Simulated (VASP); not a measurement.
# Si2GeN4 (Pm) in VASP: single point with PBE

Aim: the single point of Si2GeN4 with PBE.

Everything below comes from runs of VASP 6.6.1. Logs are shortened: lines on timing, memory, paths and dates and some standing lists are left out, and cuts for length are marked.

## 1. The cell of the first run

Symmetry: Pm, No. 6, monoclinic system. Conventional cell: a = 7.789 Å, b = 2.986 Å, c = 7.819 Å, α = 90.00°, β = 119.67°, γ = 90.00°. Within 2.3 Å of Si (site symmetry m) lie 4 N at 1.74 to 1.77 Å. Within 2.3 Å of Si (site symmetry m) lie 4 N at 1.74 to 1.77 Å. Si (site symmetry m) has 4 N at 1.75 to 1.77 Å within 2.3 Å. Si (site symmetry m) has 4 N at 1.73 to 1.75 Å within 2.3 Å. Within 2.4 Å of Ge (site symmetry m) lie 4 N at 1.83 to 1.85 Å. Within 2.4 Å of Ge (site symmetry m) lie 4 N at 1.82 to 1.87 Å. N (site symmetry m) has 3 Si at 1.74 to 1.75 Å within 2.3 Å. Within 2.3 Å of N (site symmetry m) lie 1 Si at 1.74 Å and 2 Ge at 1.84 to 1.85 Å.

## 2. Single point, PBE

File INCAR:

```
ALGO     = Normal         # electronic algorithm
EDIFF    = 1E-6           # SCF threshold, eV
ENCUT    = 520            # plane-wave cutoff, eV
GGA      = PE             # functional
ISIF     = 2              # what is computed and relaxed
ISMEAR   = -1             # smearing method
LASPH    = True           # aspherical terms in the spheres
LCHARG   = False          # write CHGCAR
LREAL    = False          # projectors in reciprocal space
LWAVE    = False          # write WAVECAR
NBANDS   = 55             # bands
NELM     = 60             # most SCF steps
PREC     = Accurate       # precision mode
SIGMA    = 0.02           # smearing width, eV
```

File KPOINTS:

```
k-points
0
Gamma
  4 8 4
```

File POSCAR:

```
Si2GeN4
1.0
    7.8185895496      0.0000000000     -0.0310150521
    0.0000000000      2.9864343283      0.0000000000
   -3.9361545978      0.0000000000      6.7838577503
Si Ge N
4 2 8
Direct
    0.5918186831      0.5000000000      0.8298716657
    0.8273510266      0.0000000000      0.2295791262
    0.2301837983      0.5000000000      0.4096606080
    0.1768206101      0.5000000000      0.7615780576
    0.7714365144      0.0000000000      0.5987765617
    0.4003400556      0.0000000000      0.1706258483
    0.3355295624      0.5000000000      0.6670160735
    0.6723666069      0.0000000000      0.3295962141
    0.7023764264      0.5000000000      0.6849740547
    0.6661619837      0.0000000000      0.9709881779
    0.0419129639      0.0000000000      0.6943940667
    0.9692839788      0.5000000000      0.2958364575
    0.2981716190      0.0000000000      0.3403471454
    0.3162461710      0.5000000000      0.0167559426
```

Potentials or basis: VASP PAW PBE potentials, release 64 (Si, Ge_d, N).

Run with:

```
$ cat potpaw_PBE.64/Si/POTCAR potpaw_PBE.64/Ge_d/POTCAR potpaw_PBE.64/N/POTCAR > POTCAR
$ mpirun -np 1 vasp_std > vasp.out
```

OUTCAR:

```text
EDIFF = 1E-6
   ENCUT = 520
   GGA = PE
   ISIF = 2
   ISMEAR = -1
   LASPH = True
   LREAL = False
   NELM = 60
   PREC = Accurate

 ion  position               nearest neighbor table
   1  0.592  0.500  0.830-   9 1.74   7 1.75  10 1.77  10 1.77   4 3.01   3 3.07   2 3.10   2 3.10

   2  0.827  0.000  0.230-   8 1.74  10 1.77  12 1.77  12 1.77   1 3.10   1 3.10   3 3.11   3 3.11

   3  0.230  0.500  0.410-   7 1.75  13 1.76  13 1.76  12 1.77   4 2.99   1 3.07   2 3.11   2 3.11

   4  0.177  0.500  0.762-  14 1.73   7 1.74  11 1.75  11 1.75   3 2.99   1 3.01
   5  0.771  0.000  0.599-   9 1.83   9 1.83   8 1.85  11 1.85
   6  0.400  0.000  0.171-  14 1.82  14 1.82   8 1.84  13 1.87
   7  0.336  0.500  0.667-   4 1.74   1 1.75   3 1.75
   8  0.672  0.000  0.330-   2 1.74   6 1.84   5 1.85
   9  0.702  0.500  0.685-   1 1.74   5 1.83   5 1.83
  10  0.666  0.000  0.971-   2 1.77   1 1.77   1 1.77
  11  0.042  0.000  0.694-   4 1.75   4 1.75   5 1.85
  12  0.969  0.500  0.296-   3 1.77   2 1.77   2 1.77
  13  0.298  0.000  0.340-   3 1.76   3 1.76   6 1.87
  14  0.316  0.500  0.017-   4 1.73   6 1.82   6 1.82

  LATTYP: Found a simple monoclinic cell.
 ALAT       =     7.7893636237
 B/A-ratio  =     0.3833990134
 C/A-ratio  =     1.0037599274
 COS(beta)  =    -0.4949848784

  Lattice vectors:

 A1 = (   3.8824349518,   0.0000000000,   6.7528426982)
 A2 = (   0.0000000000,   2.9864343283,   0.0000000000)
 A3 = (  -7.8185895496,   0.0000000000,   0.0310150521)

Analysis of symmetry for initial positions (statically):
=====================================================================
 Subroutine PRICEL returns:
 Original cell was already a primitive cell.

 Routine SETGRP: Setting up the symmetry group for a
 simple monoclinic supercell.

 Subroutine GETGRP returns: Found  2 space group operations
 (whereof  2 operations were pure point group operations)
 out of a pool of  4 trial point group operations.

The static configuration has the point symmetry C_1h.

Analysis of symmetry for dynamics (positions and initial velocities):
=====================================================================
 Subroutine PRICEL returns:
 Original cell was already a primitive cell.

 Routine SETGRP: Setting up the symmetry group for a
 simple monoclinic supercell.

 Subroutine GETGRP returns: Found  2 space group operations
 (whereof  2 operations were pure point group operations)
 out of a pool of  4 trial point group operations.

The dynamic configuration has the point symmetry C_1h.

 Subroutine INISYM returns: Found  2 space group operations
 (whereof  2 operations are pure point group operations),
 and found     1 'primitive' translations

----------------------------------------------------------------------------------------

                                     Primitive cell

  volume of cell :     158.0365

  direct lattice vectors                    reciprocal lattice vectors
     7.818589550  0.000000000 -0.031015052     0.128195368  0.000000000  0.074381982
     0.000000000  2.986434328  0.000000000     0.000000000  0.334847477  0.000000000
    -3.936154598  0.000000000  6.783857750     0.000586095  0.000000000  0.147748818

  length of vectors
     7.818651065  2.986434328  7.843088613     0.148211779  0.334847477  0.147749980

  position of ions in fractional coordinates (direct lattice)
     0.591818683  0.500000000  0.829871666
     0.827351027  0.000000000  0.229579126
     0.230183798  0.500000000  0.409660608
     0.176820610  0.500000000  0.761578058
     0.771436514  0.000000000  0.598776562
     0.400340056  0.000000000  0.170625848
     0.335529562  0.500000000  0.667016074
     0.672366607  0.000000000  0.329596214
     0.702376426  0.500000000  0.684974055
     0.666161984  0.000000000  0.970988178
     0.041912964  0.000000000  0.694394067
     0.969283979  0.500000000  0.295836458
     0.298171619  0.000000000  0.340347145
     0.316246171  0.500000000  0.016755943

  ion indices of the primitive-cell ions
   primitive index   ion index
                 1           1
                 2           2
                 3           3
                 4           4
                 5           5
                 6           6
                 7           7
                 8           8
                 9           9
                10          10
                11          11
                12          12
                13          13
                14          14

----------------------------------------------------------------------------------------

 KPOINTS: k-points

Automatic generation of k-mesh.
 Grid dimensions read from file:
 generate k-points for:    4    8    4

 Generating k-lattice:

  Cartesian coordinates                     Fractional coordinates (reciprocal lattice)
     0.032048842  0.000000000  0.018595496     0.250000000  0.000000000  0.000000000
     0.000000000  0.041855935  0.000000000     0.000000000  0.125000000  0.000000000
     0.000146524  0.000000000  0.036937204     0.000000000  0.000000000  0.250000000

  Length of vectors
     0.037052945  0.041855935  0.036937495

  Shift w.r.t. Gamma in fractional coordinates (k-lattice)
     0.000000000  0.000000000  0.000000000

 Subroutine IBZKPT returns following result:
 ===========================================

 Found     50 irreducible k-points:

 Following reciprocal coordinates:
            Coordinates               Weight
  0.000000  0.000000  0.000000      1.000000
  0.250000  0.000000  0.000000      2.000000
  0.500000  0.000000  0.000000      1.000000
  0.000000  0.125000  0.000000      2.000000
  0.250000  0.125000  0.000000      4.000000
  0.500000  0.125000  0.000000      2.000000
[... 16 lines left out ...]
 -0.250000  0.125000  0.250000      4.000000
  0.000000  0.250000  0.250000      4.000000
 [... further k-points ...]
   k-points           NKPTS =     50   k-points in BZ     NKDIM =     50   number of bands    NBANDS=     55
   number of dos      NEDOS =    301   number of ions     NIONS =     14
   total plane-waves  NPLWV =  86400
   dimension x,y,z NGX =    60 NGY =   24 NGZ =   60
   dimension x,y,z NGXF=   120 NGYF=   48 NGZF=  120
   ions per type =               4   2   8
   NGX,Y,Z   is equivalent  to a cutoff of  12.76, 13.36, 12.72 a.u.
   NGXF,Y,Z  is equivalent  to a cutoff of  25.52, 26.72, 25.44 a.u.
 SYSTEM =  unknown system
   PREC   = accura    normal or accurate (medium, high low for compatibility)
   ISTART =      0    job   : 0-new  1-cont  2-samecut
   ICHARG =      2    charge: 1-file 2-atom 10-const
   ISPIN  =      1    spin polarized calculation?
   LNONCOLLINEAR =      F non collinear calculations
   LSORBIT =      F    spin-orbit coupling
   LASPH  =      T    aspherical Exc in radial PAW
   ENCUT  =  520.0 eV  38.22 Ry    6.18 a.u.  14.54  5.55 14.58*2*pi/ulx,y,z
   NELM   =     60;   NELMIN=  2; NELMDL= -5     # of ELM steps
   EDIFF  = 0.1E-05   stopping-criterion for ELM
   LREAL  =      F    real-space projection
   EDIFFG = 0.1E-04   stopping-criterion for IOM
   NSW    =      0    number of steps for IOM
   IBRION =     -1    ionic relax: 0-MD 1-quasi-New 2-CG
   NFREE  =      0    steps in history (QN), initial steepest desc. (CG)
   ISIF   =      2    stress and relaxation
   ISYM   =      2    0-nonsym 1-usesym 2-fastsym
   POTIM  = 0.5000    time-step for ionic-motion
   TEBEG  =    0.0;   TEEND  =   0.0 temperature during run
   PSTRESS=    0.0 pullay stress
   NELECT =      84.0000    total number of electrons
   NUPDOWN=      -1.0000    fix difference up-down
   EMIN   =  10.00;   EMAX   =-10.00  energy-range for DOS
   EFERMI =   0.00;   METHOD = LEGACY
   ISMEAR =    -1;   SIGMA  =   0.02  broadening in eV -4-tet -1-fermi 0-gaus
   EFERMI_NEDOS =   21; number of points for ismear=-14 and -15
   IALGO  =     38    algorithm
   IMIX   =      4    mixing-type and parameters
     AMIX     =   0.40;   BMIX     =  1.00
     AMIX_MAG =   1.60;   BMIX_MAG =  1.00
  volume/ion in A,a.u.               =      11.29        76.18
  Fermi-wavevector in a.u.,A,eV,Ry     =   1.326118  2.505999 23.927052  1.758589
  Thomas-Fermi vector in A             =   2.455528
   LORBIT       =      0    0 simple, 1 ext, 2 COOP (PROOUT), +10 PAW based schemes
   GGA     = PE    functional components
[... 5 lines left out ...]
 non-spin polarized calculation
  energy-cutoff  :      520.00
  volume of cell :      158.04
 maximum number of plane-waves:      4305
 NGX is ok and might be reduce to    60
   NGX = 29   NGY = 11   NGZ = 29

 number of electron      84.0000002 magnetization

 Free energy of the ion-electron system (eV)
  ---------------------------------------------------
  ext. energy  EPLUGINS =         0.00000000
  ---------------------------------------------------
  free energy    TOTEN  =      -107.58797423 eV

  energy without entropy =     -107.58797423  energy(sigma->0) =     -107.58797423

 E-fermi :   6.3335     XC(G=0): -10.7356

 val. band max:        5.9177584170   @ k =   0.0000   0.1250   0.0000
 cond. band min:       9.3999531170   @ k =   0.0000   0.0000   0.0000
 fundamental gap:      3.4821947001
 Fermi energy:         6.3335359012

 k-point     1 :       0.0000    0.0000    0.0000
  band No.  band energies     occupation
      1     -18.5862      2.00000
      2     -18.5676      2.00000
      3     -18.4853      2.00000
      4     -18.4429      2.00000
      5     -18.4385      2.00000
      6     -18.4250      2.00000
[... 46 lines left out ...]
     53      14.2236      0.00000
     54      14.8132      0.00000
[... 1309 lines left out ...]
     53      13.6030      0.00000
     54      13.7064      0.00000

 [... further k-points ...]

 [bands above 54 left out]

------------------------ aborting loop because EDIFF is reached ----------------------------------------

  FORCE on cell =-STRESS in cart. coord.  units (eV):
  Direction    XX          YY          ZZ          XY          YZ          ZX
  --------------------------------------------------------------------------------------
  -------------------------------------------------------------------------------------
  Total       -0.3562619     -0.4370829     -0.3808911      0.0000000      0.0000000     -0.0014287
  in kB       -3.6117905     -4.4311556     -3.8614823      0.0000000      0.0000000     -0.0144838
  external PRESSURE =      -3.9681428 kB  Pullay stress =       0.0000000 kB

 VOLUME and BASIS-vectors are now :
 -----------------------------------------------------------------------------
  energy-cutoff  :      520.00
  volume of cell :      158.04
      direct lattice vectors                 reciprocal lattice vectors
     7.818589550  0.000000000 -0.031015052     0.128195368  0.000000000  0.074381982
     0.000000000  2.986434328  0.000000000     0.000000000  0.334847477  0.000000000
    -3.936154598  0.000000000  6.783857750     0.000586095  0.000000000  0.147748818

 POSITION                                       TOTAL-FORCE (eV/Angst)
 -----------------------------------------------------------------------------------
      1.36068      1.49322      5.61138         0.002140      0.000000     -0.005727
      5.56506      0.00000      1.53177        -0.003525      0.000000     -0.000031
      0.18723      1.49322      2.77194        -0.002423      0.000000      0.001452
     -1.61520      1.49322      5.16095         0.000296      0.000000      0.004217
      3.67467      0.00000      4.03809        -0.002225      0.000000      0.001054
      2.45848      0.00000      1.14508         0.004396      0.000000     -0.011334
     -0.00211      1.49322      4.51454        -0.001397      0.000000      0.002036
      3.95962      0.00000      2.21508        -0.020211      0.000000      0.009336
      2.79543      1.49322      4.62498         0.025159      0.000000     -0.017227
      1.38649      0.00000      6.56638         0.001126      0.000000     -0.000381
     -2.40554      0.00000      4.70937        -0.016339      0.000000     -0.003213
      6.41398      1.49322      1.97685         0.001107      0.000000      0.000433
      0.99162      0.00000      2.29962         0.010541      0.000000     -0.012261
      2.40665      1.49322      0.10386         0.001356      0.000000      0.031647
 -----------------------------------------------------------------------------------
    total drift:                               -0.000095      0.000000     -0.000437

  FREE ENERGIE OF THE ION-ELECTRON SYSTEM (eV)
  ---------------------------------------------------
  free  energy   TOTEN  =      -107.5879742297 eV

  energy  without entropy=     -107.5879742297  energy(sigma->0) =     -107.58797423
```

Wall time 4.4 min (1 thread of Intel Xeon 6975P-C (Granite Rapids), shared host); peak memory 0.48 GiB.

Results:

- Free energy: -107.5880 eV
- Pressure: -0.4 GPa
- Largest force: 0.032 eV/Å
- Band gap on the k mesh: 3.48 eV, indirect (least direct gap 3.54 eV)

Forces in eV/Å, atoms in the order of the input:
```
Si   0.002  0.000 -0.006
Si  -0.004  0.000  0.000
Si  -0.002  0.000  0.001
Si   0.000  0.000  0.004
Ge  -0.002  0.000  0.001
Ge   0.004  0.000 -0.011
N   -0.001  0.000  0.002
N   -0.020  0.000  0.009
N    0.025  0.000 -0.017
N    0.001  0.000  0.000
N   -0.016  0.000 -0.003
N    0.001  0.000  0.000
N    0.011  0.000 -0.012
N    0.001  0.000  0.032
```

Levels at points of the mesh, in eV from the valence-band top:
```tsv
k point	band 39	band 40	band 41	band 42	band 43	band 44	band 45	band 46
(0.00, 0.00, 0.00)	-0.93	-0.42	-0.40	-0.05	3.48	4.06	4.20	4.57
(0.50, 0.00, 0.00)	-1.14	-0.65	-0.35	-0.07	3.83	4.40	4.49	4.62
(0.00, 0.50, 0.00)	-1.44	-1.31	-1.28	-1.10	4.24	4.49	4.58	4.75
(0.50, 0.50, 0.00)	-1.38	-1.29	-0.98	-0.83	3.96	4.52	5.50	5.56
(0.00, 0.00, 0.50)	-1.30	-0.61	-0.34	-0.06	4.13	4.39	4.47	4.76
(0.50, 0.00, 0.50)	-1.28	-0.61	-0.34	-0.06	3.96	4.37	4.47	4.69
(0.00, 0.50, 0.50)	-1.29	-1.28	-1.00	-0.86	3.98	4.63	5.06	5.67
(0.50, 0.50, 0.50)	-1.32	-1.29	-1.03	-0.94	4.31	4.74	5.01	5.60
```
